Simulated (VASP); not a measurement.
# CuO (C2/c) in VASP: notebook, part 2 of 2

VASP 6.6.1. Earlier steps stand in the parts before.

## (4) Single point, RPBE+D3(BJ)

This run uses another cell than the first one, of 10.34 Å³/atom.

The input, INCAR:

```
SYSTEM = CuO
PREC = Accurate ; ENCUT = 820
EDIFF = 1E-6 ; ISMEAR = -1
SIGMA = 0.05 ; LREAL = .False.
LASPH = .True. ; NELM = 120
ALGO = Normal ; ISIF = 2
LWAVE = .False. ; LCHARG = .False.
GGA = RP ; IVDW = 12
NBANDS = 33 ; GGA_COMPAT = .False.
```

The input, KPOINTS:

```
Automatic mesh
0
Gamma
  10 10 5
  0 0 0
```

The input, POSCAR:

```
CuO
1.0
    2.3573593924     -1.7226334429      0.0000000000
    2.3573593924      1.7226334429      0.0000000000
   -0.8556569116      0.0000000000      5.0913661947
Cu O
2 2
Direct
    0.5000000000      0.0000000000      0.5000000000
    0.0000000000      0.5000000000      0.0000000000
    0.4184000000      0.5816000000      0.7500000000
    0.5816000000      0.4184000000      0.2500000000
```

Potentials or basis: VASP PAW PBE potentials, release 64 (Cu_sv_GW, O).

Command:

```bash
$ cat potpaw_PBE.64/Cu_sv_GW/POTCAR potpaw_PBE.64/O/POTCAR > POTCAR
$ mpirun -np 1 vasp_std > vasp.out
```

OUTCAR:

```text
SYSTEM = CuO
   PREC = Accurate
   ENCUT = 820
   EDIFF = 1E-6
   ISMEAR = -1
   LREAL = .False.
   LASPH = .True.
   NELM = 120
   ISIF = 2
   GGA = RP
   IVDW = 12
 IVDW          = 12

 ion  position               nearest neighbor table
   1  0.500  0.000  0.500-   3 1.96   4 1.96   4 1.97   3 1.97
   2  0.000  0.500  0.000-   4 1.96   3 1.96   4 1.97   3 1.97
   3  0.418  0.582  0.750-   2 1.96   1 1.96   2 1.97   1 1.97
   4  0.582  0.418  0.250-   1 1.96   2 1.96   2 1.97   1 1.97

  LATTYP: Found a base centered monoclinic cell.
 ALAT       =     4.7147187848
 B/A-ratio  =     0.7307470590
 C/A-ratio  =     1.0950317057
 COS(beta)  =    -0.1657361228

  Lattice vectors:

 A1 = (   2.3573593924,  -1.7226334429,   0.0000000000)
 A2 = (   2.3573593924,   1.7226334429,   0.0000000000)
 A3 = (  -0.8556569116,   0.0000000000,   5.0913661947)

Analysis of symmetry for initial positions (statically):
=====================================================================
 Subroutine PRICEL returns:
 Original cell was already a primitive cell.

 Routine SETGRP: Setting up the symmetry group for a
 base centered monoclinic supercell.

 Subroutine GETGRP returns: Found  4 space group operations
 (whereof  2 operations were pure point group operations)
 out of a pool of  4 trial point group operations.

The static configuration has the point symmetry S_2 .
 The point group associated with its full space group is C_2h.

Analysis of symmetry for dynamics (positions and initial velocities):
=====================================================================
 Subroutine PRICEL returns:
 Original cell was already a primitive cell.

 Routine SETGRP: Setting up the symmetry group for a
 base centered monoclinic supercell.

 Subroutine GETGRP returns: Found  4 space group operations
 (whereof  2 operations were pure point group operations)
 out of a pool of  4 trial point group operations.

[... 122 lines left out ...]
   IALGO  =     38    algorithm
   IMIX   =      4    mixing-type and parameters
     AMIX     =   0.40;   BMIX     =  1.00
     AMIX_MAG =   1.60;   BMIX_MAG =  1.00
  volume/ion in A,a.u.               =      10.34        69.76
  Fermi-wavevector in a.u.,A,eV,Ry     =   1.744096  3.295864 41.387187  3.041872
  Thomas-Fermi vector in A             =   2.816042
   LORBIT       =      0    0 simple, 1 ext, 2 COOP (PROOUT), +10 PAW based schemes
   GGA     = RP    functional components
   LHFCALC =     F    Hartree Fock is set to
   AEXX    =    0.0000 exact exchange contribution
   IVDW    =    12    specifies the selected vdW correction
   LEPSILON=     F    determine dielectric tensor
   LRPA    =     F    only Hartree local field effects (RPA)
 non-spin polarized calculation
  energy-cutoff  :      820.00
  volume of cell :       41.35
 maximum number of plane-waves:      2221
   NGX = 13   NGY = 13   NGZ = 25

 number of electron      49.9999987 magnetization

 Free energy of the ion-electron system (eV)
  ---------------------------------------------------
  ext. energy  EPLUGINS =         0.00000000
  ---------------------------------------------------
  free energy    TOTEN  =       -17.94654476 eV

  energy without entropy =      -17.92693742  energy(sigma->0) =      -17.93674109

 E-fermi :   5.6596     XC(G=0): -11.9230

 val. band max:        5.6464099633   @ k =  -0.2000   0.3000   0.4000
 cond. band min:       5.6605566675   @ k =   0.5000   0.1000   0.2000
 fundamental gap:      0.0141467042
 Fermi energy:         5.6595536298

 k-point     1 :       0.0000    0.0000    0.0000
  band No.  band energies     occupation
      1    -107.0283      2.00000
      2    -107.0278      2.00000
      3     -64.4789      2.00000
      4     -64.4788      2.00000
      5     -64.4516      2.00000
      6     -64.4438      2.00000
[... 853 lines left out ...]
     32      18.9114      0.00000
     33      20.1949      0.00000

 [... further k-points ...]

------------------------ aborting loop because EDIFF is reached ----------------------------------------

 Edisp (eV)   -4.51819

 E8    (eV) :    -2.6274

  FORCE on cell =-STRESS in cart. coord.  units (eV):
  Direction    XX          YY          ZZ          XY          YZ          ZX
  --------------------------------------------------------------------------------------
  -------------------------------------------------------------------------------------
  Total      -3.86176    -3.92923    -4.25136     0.00000     0.00000    -0.41856
  in kB    -149.62805  -152.24222  -164.72362     0.00000     0.00000   -16.21756
  external pressure =     -155.53 kB  Pullay stress =        0.00 kB

 VOLUME and BASIS-vectors are now :
 -----------------------------------------------------------------------------
  energy-cutoff  :      820.00
  volume of cell :       41.35
      direct lattice vectors                 reciprocal lattice vectors
     2.357359392 -1.722633443  0.000000000     0.212101728 -0.290253276  0.035645896
     2.357359392  1.722633443  0.000000000     0.212101728  0.290253276  0.035645896
    -0.855656912  0.000000000  5.091366195     0.000000000  0.000000000  0.196410936

 POSITION                                       TOTAL-FORCE (eV/Angst)
 -----------------------------------------------------------------------------------
      0.75085     -0.86132      2.54568        -0.000000     -0.000000      0.000000
      1.17868      0.86132      0.00000        -0.000000     -0.000000      0.000000
      1.71562      0.28113      3.81852        -0.000000     -0.194176      0.000000
      2.14345     -0.28113      1.27284         0.000000      0.194176     -0.000000
 -----------------------------------------------------------------------------------
    total drift:                                0.000000      0.000000      0.000000

  FREE ENERGIE OF THE ION-ELECTRON SYSTEM (eV)
  ---------------------------------------------------
  free  energy   TOTEN  =       -22.4647351248 eV

  energy  without entropy=      -22.4451277810  energy(sigma->0) =      -22.45493145
```

Run time: 6 min. Hardware: 1 thread of Intel Xeon Platinum 8488C (Sapphire Rapids), shared host; peak memory 0.47 GiB.

What came out:

- Free energy: -22.4647 eV
- Pressure: -15.6 GPa
- Largest force: 0.194 eV/Å
- Band gap on the k mesh: zero (bands 25 and 26 overlap by 0.59 eV)
- Dispersion energy per atom: -1.130 eV

Forces on the atoms (eV/Å):
```
Cu   0.000  0.000  0.000
Cu   0.000  0.000  0.000
O    0.000 -0.194  0.000
O    0.000  0.194  0.000
```

Levels at points of the mesh, in eV from the Fermi level:
```csv
k point,band 21,band 22,band 23,band 24,band 25,band 26,band 27,band 28,band 29,band 30
"(0.00, 0.00, 0.00)",-2.33,-2.17,-2.11,-1.63,0.20,0.92,1.65,6.03,8.07,13.33
"(0.50, 0.00, 0.00)",-2.00,-1.58,-1.49,-1.39,0.01,0.25,4.90,6.25,6.88,11.05
"(0.50, 0.50, 0.00)",-2.09,-2.07,-1.63,-1.20,-0.66,1.05,3.41,7.06,8.50,9.91
```

Caveat: the cell stands under tension; the dispersion term is far too large for a dense solid, which distorts pressure and volume; the PAW data sets were made with another functional, which shifts forces and pressure a little; semilocal functionals often make such compounds metallic where correlation or magnetic order opens a gap, which also shifts bond lengths.

## (5) Relaxation of cell and atoms, BLYP+D3(BJ)

The input, INCAR:

```
AGGAC = 1.0 ; AGGAX = 1.0
ALDAC = 0.0 ; ALDAX = 1.0
ALGO = Normal ; EDIFF = 1E-6
EDIFFG = -0.01 ; ENCUT = 600
GGA = B5 ; IBRION = 2
ISIF = 3 ; ISMEAR = -1
IVDW = 12 ; LASPH = T
LCHARG = F ; LREAL = F
LWAVE = F ; NELM = 60
NSW = 60 ; PREC = Accurate
SIGMA = 0.05 ; VDW_A1 = 0.4298
VDW_A2 = 4.2359 ; VDW_S6 = 1.0
VDW_S8 = 2.6996
```

The input, KPOINTS:

```
k-points
0
Gamma
  10 10 5
```

The input, POSCAR:

```
CuO
1.0
    2.3418500000     -1.7113000000      0.0000000000
    2.3418500000      1.7113000000      0.0000000000
   -0.8500274268      0.0000000000      5.0578693947
Cu O
2 2
Direct
    0.5000000000      0.0000000000      0.5000000000
    0.0000000000      0.5000000000      0.0000000000
    0.4184000000      0.5816000000      0.7500000000
    0.5816000000      0.4184000000      0.2500000000
```

Potentials or basis: VASP PAW PBE potentials, release 64 (Cu, O).

Command:

```bash
$ cat potpaw_PBE.64/Cu/POTCAR potpaw_PBE.64/O/POTCAR > POTCAR
$ mpirun -np 1 vasp_std > vasp.out
```

Wall time 22 min (1 thread of Intel Xeon 6975P-C (Granite Rapids), shared host); peak memory 0.28 GiB.

The run converged. Its results:

```yaml
Free_energy: -20.4854 eV
Relaxed_volume: 11.00 Å³/atom
Relaxed_cell: a = 2.912 Å, b = 2.912 Å, c = 5.195 Å, α = 90.36°, β = 90.36°, γ = 86.91°
Space_group_after_relaxing_to_0.1_Å: Cccm (No. 66)
Energy_gained_by_relaxing: 30.6 meV/atom
Ionic_steps: 36
Pressure_after_relaxing: 0.0 GPa
Largest_force_after_relaxing: 0.007 eV/Å
Band_gap_on_the_k_mesh: zero (bands 17 and 18 overlap by 0.86 eV)
Dispersion_energy_per_atom: -0.564 eV
```

Forces in eV/Å, atoms in the order of the input:
```
Cu   0.000  0.000  0.000
Cu   0.000  0.000  0.000
O    0.000 -0.007  0.000
O    0.000  0.007  0.000
```

The path:
```tsv
step	energy change (eV)	largest force (eV/Å)	pressure (GPa)	volume (Å³)
1	0.0000	0.1791	3.62	40.54
2	-0.0118	0.2117	-1.98	41.90
3	-0.0133	0.2026	-0.62	41.54
4	-0.0202	0.1469	-0.35	41.61
5	-0.0303	0.0439	0.44	41.83
6	-0.0364	0.0343	0.44	41.98
7	-0.0528	0.0046	0.22	42.39
8	-0.0787	0.0388	-0.01	43.16
9	-0.0983	0.0600	-1.14	44.42
10	-0.0979	0.0532	-0.69	44.03
11	-0.1122	0.0612	0.23	43.73
12	-0.1140	0.0638	0.70	43.57
13	-0.1129	0.0545	-1.72	44.21
14	-0.1150	0.0593	-0.34	43.84
15	-0.1172	0.0294	-0.43	43.94
16	-0.1189	0.0143	-0.63	44.09
17	-0.1172	0.0208	2.07	43.45
18	-0.1198	0.0038	0.44	43.86
19	-0.1208	0.0618	0.21	43.91
20	-0.1208	0.0544	0.22	43.90
21	-0.1212	0.0253	-0.77	44.14
22	-0.1213	0.0331	-0.45	44.08
23	-0.1219	0.0018	-0.28	44.01
24	-0.1220	0.0264	-0.02	43.94
25	-0.1220	0.0155	0.02	43.96
26	-0.1222	0.0091	0.04	43.94
27	-0.1224	0.0084	0.27	43.90
28	-0.1225	0.0155	-0.11	43.99
29	-0.1225	0.0138	0.02	43.98
30	-0.1225	0.0120	0.09	43.98
31	-0.1225	0.0114	-0.06	43.99
32	-0.1225	0.0150	0.15	43.99
33	-0.1225	0.0056	-0.28	44.03
34	-0.1225	0.0117	-0.17	44.00
35	-0.1225	0.0106	-0.06	44.00
36	-0.1225	0.0073	-0.02	43.99
```

Final structure:
```yaml
crystal:
  lattice:
    - [2.10860, -2.00284, 0.15099]
    - [2.10860, 2.00284, 0.15099]
    - [-0.41631, 0.00000, 5.17832]
  atoms:
    - { symbol: Cu, position: [0.50000, 0.00000, 0.50000] }
    - { symbol: Cu, position: [0.00000, 0.50000, 0.00000] }
    - { symbol: O, position: [0.49715, 0.50285, 0.75000] }
    - { symbol: O, position: [0.50285, 0.49715, 0.25000] }
```

Levels at points of the mesh, in eV from the Fermi level:
| k point | band 15 | band 16 | band 17 | band 18 | band 19 | band 20 |
| --- | --- | --- | --- | --- | --- | --- |
| (0.00, 0.00, 0.00) | -2.34 | -2.02 | 0.60 | 0.73 | 1.60 | 6.49 |
| (0.50, 0.00, 0.00) | -1.60 | -1.51 | 0.22 | 0.46 | 3.75 | 6.04 |
| (0.50, 0.50, 0.00) | -1.60 | -1.23 | -1.20 | 1.15 | 2.44 | 7.18 |

Caveat: the PAW data sets were made with another functional, which shifts forces and pressure a little; semilocal functionals often make such compounds metallic where correlation or magnetic order opens a gap, which also shifts bond lengths.

## (6) Relaxation of cell and atoms, BLYP+D4

The input, INCAR:

```
PREC = Accurate ; ENCUT = 600
EDIFF = 1E-7 ; ISMEAR = -1
SIGMA = 0.05 ; LREAL = False
LASPH = True ; NELM = 60
ALGO = Normal ; ISIF = 3
LWAVE = False ; LCHARG = False
GGA = B5 ; ALDAX = 1.0
AGGAX = 1.0 ; AGGAC = 1.0
ALDAC = 0.0 ; IVDW = 13
VDW_S6 = 1.0 ; VDW_S8 = 2.34076671
VDW_A1 = 0.44488865 ; VDW_A2 = 4.0933009
IBRION = 2 ; NSW = 60
EDIFFG = -0.01
```

The input, KPOINTS:

```
Automatic mesh
0
Gamma
  10 10 5
```

POSCAR is that of step 5.

Potentials or basis: VASP PAW PBE potentials, release 64 (Cu, O).

Command:

```bash
$ cat potpaw_PBE.64/Cu/POTCAR potpaw_PBE.64/O/POTCAR > POTCAR
$ mpirun -np 1 vasp_std > vasp.out
```

Run time: 25 min. Hardware: 1 thread of Intel Xeon 6975P-C (Granite Rapids), shared host; peak memory 0.28 GiB.

It converged, with:

* Free energy: -20.4893 eV
* Relaxed volume: 11.03 Å³/atom
* Relaxed cell: a = 2.919 Å, b = 2.919 Å, c = 5.191 Å, α = 90.85°, β = 90.85°, γ = 86.26°
* Space group after relaxing (to 0.1 Å): C2/c (No. 15)
* Energy gained by relaxing: 32.1 meV/atom
* Ionic steps: 35
* Pressure after relaxing: 0.0 GPa
* Largest force after relaxing: 0.007 eV/Å
* Band gap on the k mesh: zero (bands 17 and 18 overlap by 0.86 eV)
* Dispersion energy per atom: -0.564 eV

Forces in eV/Å, atoms in the order of the input:
```
Cu   0.000  0.000  0.000
Cu   0.000  0.000  0.000
O    0.000 -0.007  0.000
O    0.000  0.007  0.000
```

Stress tensor (GPa, compression positive):
```
-0.12  0.00  0.10
 0.00  0.09  0.00
 0.10  0.00  0.08
```

The path:
| step | energy change (eV) | largest force (eV/Å) | pressure (GPa) | volume (Å³) |
| --- | --- | --- | --- | --- |
| 1 | 0.0000 | 0.1730 | 4.44 | 40.54 |
| 2 | -0.0151 | 0.2276 | -2.33 | 42.21 |
| 3 | -0.0181 | 0.2104 | -0.45 | 41.71 |
| 4 | -0.0249 | 0.1587 | -0.29 | 41.80 |
| 5 | -0.0351 | 0.0092 | 0.36 | 42.01 |
| 6 | -0.0358 | 0.0493 | 0.62 | 42.08 |
| 7 | -0.0410 | 0.0424 | 0.40 | 42.25 |
| 8 | -0.0548 | 0.0260 | -0.19 | 42.75 |
| 9 | -0.0754 | 0.0120 | -1.36 | 43.70 |
| 10 | -0.0819 | 0.0522 | -3.91 | 45.41 |
| 11 | -0.0844 | 0.0333 | -2.24 | 44.40 |
| 12 | -0.0964 | 0.0237 | -1.20 | 44.21 |
| 13 | -0.1089 | 0.0033 | 0.70 | 43.85 |
| 14 | -0.0978 | 0.1022 | 4.76 | 43.02 |
| 15 | -0.1107 | 0.0250 | 2.00 | 43.60 |
| 16 | -0.1196 | 0.0813 | 0.59 | 43.97 |
| 17 | -0.1206 | 0.1057 | -0.19 | 44.15 |
| 18 | -0.1206 | 0.1034 | -0.10 | 44.13 |
| 19 | -0.1221 | 0.0729 | -0.13 | 44.11 |
| 20 | -0.1232 | 0.0083 | -0.08 | 44.05 |
| 21 | -0.1232 | 0.0165 | -0.08 | 44.06 |
| 22 | -0.1238 | 0.0164 | 0.10 | 44.01 |
| 23 | -0.1251 | 0.0203 | 0.72 | 43.86 |
| 24 | -0.1243 | 0.0338 | 1.92 | 43.56 |
| 25 | -0.1253 | 0.0247 | 1.16 | 43.76 |
| 26 | -0.1255 | 0.0263 | 1.13 | 43.77 |
| 27 | -0.1261 | 0.0293 | 0.93 | 43.82 |
| 28 | -0.1270 | 0.0356 | 0.60 | 43.91 |
| 29 | -0.1277 | 0.0474 | -0.06 | 44.09 |
| 30 | -0.1277 | 0.0464 | 0.06 | 44.07 |
| 31 | -0.1279 | 0.0398 | 0.02 | 44.08 |
| 32 | -0.1282 | 0.0254 | -0.09 | 44.13 |
| 33 | -0.1282 | 0.0065 | -0.23 | 44.21 |
| 34 | -0.1283 | 0.0071 | -0.16 | 44.17 |
| 35 | -0.1284 | 0.0066 | 0.02 | 44.13 |

Final structure:
```
Cu O
1.0
     2.12582   -1.99574    0.14129
     2.12582    1.99574    0.14129
    -0.44980    0.00000    5.17143
Cu O
2 2
Direct
  0.50000 0.00000 0.50000
  0.00000 0.50000 0.00000
  0.49371 0.50629 0.75000
  0.50629 0.49371 0.25000
```

Levels at points of the mesh, in eV from the Fermi level:
| k point | band 15 | band 16 | band 17 | band 18 | band 19 | band 20 |
| --- | --- | --- | --- | --- | --- | --- |
| (0.00, 0.00, 0.00) | -2.34 | -1.99 | 0.59 | 0.74 | 1.59 | 6.47 |
| (0.50, 0.00, 0.00) | -1.60 | -1.51 | 0.22 | 0.46 | 3.78 | 6.03 |
| (0.50, 0.50, 0.00) | -1.60 | -1.24 | -1.19 | 1.14 | 2.45 | 7.21 |

Caveat: the PAW data sets were made with another functional, which shifts forces and pressure a little; semilocal functionals often make such compounds metallic where correlation or magnetic order opens a gap, which also shifts bond lengths. With open d or f shells a metallic result of BLYP can be an artefact of self-interaction; +U or a hybrid may open a gap.

## (7) The runs side by side

| task | level | potentials or basis | U | cell | cutoff (eV) | gap on the mesh (eV) | pressure (GPa) | relaxed volume (Å³/atom) | largest force (eV/Å) |
| --- | --- | --- | --- | --- | --- | --- | --- | --- | --- |
| single point | PBEsol+U | VASP PAW PBE potentials, release 64 (Cu, O) | Cu d U = 8.0 eV | a = 2.900, b = 2.900, c = 5.129 Å, angles 97.7, 97.7, 72.3°, 4 atoms | 520 | none | -8.6 | - | 0.28 |
| single point | LDA | VASP PAW LDA potentials, release 64 (Cu_sv_GW, O) | - | a = 2.920, b = 2.920, c = 5.163 Å, angles 97.7, 97.7, 72.3°, 4 atoms | 820 | none | -12.9 | - | 0.50 |
| single point | RPBE+D3(BJ) | VASP PAW PBE potentials, release 64 (Cu_sv_GW, O) | - | a = 2.920, b = 2.920, c = 5.163 Å, angles 97.7, 97.7, 72.3°, 4 atoms | 820 | none | -15.6 | - | 0.19 |
| relaxation of cell and atoms | BLYP+D3(BJ) | VASP PAW PBE potentials, release 64 (Cu, O) | - | relaxed from a = 2.900, b = 2.900, c = 5.129 Å, angles 97.7, 97.7, 72.3°, 4 atoms | 600 | none | 0.0 | 11.00 | 0.01 |
| relaxation of cell and atoms | BLYP+D4 | VASP PAW PBE potentials, release 64 (Cu, O) | - | relaxed from a = 2.900, b = 2.900, c = 5.129 Å, angles 97.7, 97.7, 72.3°, 4 atoms | 600 | none | 0.0 | 11.03 | 0.01 |

Alike in all rows: no spin polarisation; k mesh 10 × 10 × 5; smearing fermi-dirac 0.05 eV.

Caveats: the PAW data sets were made with another functional, which shifts forces and pressure a little (at least some runs); semilocal functionals often make such compounds metallic where correlation or magnetic order opens a gap, which also shifts bond lengths (at least some runs); the stress differs along the axes, from -11 to -6 GPa (at least some runs); U without spin polarisation on a metal has little footing (at least some runs); the stress differs along the axes, from -16 to -9 GPa (at least some runs); the cell stands under tension (at least some runs); the dispersion term is far too large for a dense solid, which distorts pressure and volume (at least some runs).

Absolute energies hang on the potentials; compare differences alone.

The gap in the log of VASP goes by the Fermi energy; the results here count the filled bands.